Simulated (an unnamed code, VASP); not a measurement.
**CsI: VASP beside the unnamed code**

```xyz
2
Lattice="0.0000 4.0675 4.0675 4.0675 0.0000 4.0675 4.0675 4.0675 0.0000" Properties=species:S:1:pos:R:3 pbc="T T T"
Cs    0.0000    0.0000    0.0000
I     4.0675    4.0675    4.0675
```

Alike in both runs: task single point; functional LDA; k mesh 4 × 4 × 4; occupations gaussian, width 0.1 eV; no spin polarisation.

|  | VASP | unnamed code |
| --- | --- | --- |
| version | VASP 6.6.1 | unnamed code |
| potentials or method | VASP PAW LDA potentials, release 64 (Cs_sv, I), cutoff 500 eV | scalar-relativistic, plane waves, PAW |
| valence electrons in the cell | 16 | 26 |

The unnamed code gave:

| Item | Value |
| --- | --- |
| gap on the k mesh at the Fermi level (eV) | 3.32 |
| least direct gap on the mesh (eV) | 3.32 |
| pressure (GPa) | -1.7 |

Task: Estimate VASP's values.

Result: gap on the k mesh at the Fermi level (eV): 3.33; least direct gap on the mesh (eV): 3.33; pressure (GPa): -1.7.

LDA's correlation is that of Perdew and Zunger in VASP and of Perdew and Wang (1992) in the unnamed code. VASP's potentials hold 16 valence electrons a cell and the unnamed code's 26, so a difference there can come from the potentials and not from the codes.

Spin-orbit coupling is off throughout.

Run times:

|  | VASP | unnamed code |
| --- | --- | --- |
| wall time | not given | 5.9 s |
| run on | 1 core | 1 thread |
| processor | Intel Xeon Platinum 8488C (Sapphire Rapids) | not recorded |
| launch command | `mpirun -np 1 vasp_std > vasp.out` | `dft run input.yaml --threads 1 --pin off --max-ram 1331MiB --backend cpu --events-out ev --progress --plain --runs-dir out` |

Each time is that of a single run on a shared host, so it is rough. A time includes anything else that the run computed. The unnamed code was a development build. These times show the scale of the cost.
